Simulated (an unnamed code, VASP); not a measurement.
This is a calculation of Ta2S for VASP 6.6.1.

POSCAR

```
Ta2S
1.0
    2.8048100000      0.0000000000      0.0000000000
    0.0000000000      2.8048100000      0.0000000000
    0.0000000000      0.0000000000      7.5337200000
Ta S
2 1
Direct
    0.5000000000      0.5000000000      0.1859300000
    0.5000000000      0.5000000000      0.8140700000
    0.5000000000      0.5000000000      0.5000000000
```

The input INCAR.step1:

```
  PREC = Accurate
  ENCUT = 520
  EDIFF = 1E-5
  ISMEAR = -1
  SIGMA = 0.05
  LREAL = F
  LASPH = T
  NELM = 60
  ALGO = Normal
  ISIF = 2
  LWAVE = T
  LCHARG = F
  NBANDS = 21
  GGA = PE
```

INCAR.step2

```
  PREC = Accurate
  ENCUT = 520
  EDIFF = 1E-6
  ISMEAR = -1
  SIGMA = 0.05
  LREAL = F
  LASPH = T
  NELM = 60
  ALGO = Normal
  ISIF = 2
  LWAVE = F
  LCHARG = F
  GGA = PE
  LHFCALC = T
  AEXX = 0.4
  HFSCREEN = 0.2
  PRECFOCK = Normal
  NBANDS = 21
  ISTART = 1
```

KPOINTS

```
Automatic mesh
0
Gamma
  5 5 2
```

Potentials or basis: VASP PAW PBE potentials, release 64 (Ta_pv, S).

The run is started by

```sh
$ cat potpaw_PBE.64/Ta_pv/POTCAR potpaw_PBE.64/S/POTCAR > POTCAR
$ cp INCAR.step1 INCAR
$ mpirun -np 1 vasp_std > vasp.out
$ cp INCAR.step2 INCAR
$ mpirun -np 1 vasp_std > vasp.out
```

Task: Translate it to the unnamed code. Potentials there: unnamed-code PAW.

Result: As run (the cutoff follows the program's own potentials):

Contents of input:

```
crystal:
  lattice:
    - [2.80481, 0.0, 0.0]
    - [0.0, 2.80481, 0.0]
    - [0.0, 0.0, 7.53372]
  atoms:
    - { symbol: Ta, position: [0.5, 0.5, 0.18593] }
    - { symbol: Ta, position: [0.5, 0.5, 0.81407] }
    - { symbol: S, position: [0.5, 0.5, 0.5] }
hamiltonian:
  xc: { exchange: pbe, correlation: pbe, exx: { coeff: 0.4, omega: 0.2 } }
  pseudopotentials: { kind: paw }
kpoints:
  mp_grid: { grid: [5, 5, 2] }
scf:
  occupations: { method: fermi_dirac, width: 0.05 }
output:
  forces: true
  stress: true
  eigenvalues: true
```

Both were run:

|  | VASP | unnamed code | unnamed code less VASP |
| --- | --- | --- | --- |
| gap on the k mesh at the Fermi level (eV) | none | none | - |
| pressure (GPa) | -3.4 | -2.2 | +1.25 |
| traceless stress, the component that is largest in VASP (GPa) | 3.65 | 3.60 | -0.045 |
| rms of the force components (eV/Å) | 0.009 | 0.014 | +0.0046 |

VASP's potentials were made for PBE, not for PBE-based screened hybrid. Atom by atom the forces differ by 0.005 eV/Å (rms over components). A gap of «none» marks a metal or a gap that the smearing closes. VASP's potentials hold 28 valence electrons a cell and the unnamed code's 32, so a difference there can come from the potentials and not from the codes.

The k mesh is coarse, so the values compare programs but aren't converged. Neither program's run includes spin-orbit coupling.

Run times:

- unnamed code: 22 s of wall time on 1 NVIDIA H100 GPU, with 2 threads of an AMD EPYC 7R13 (Zen 3).

Each time is that of a single run on a shared host, so it is rough. A time includes anything else that the run computed. The unnamed code was a development build.
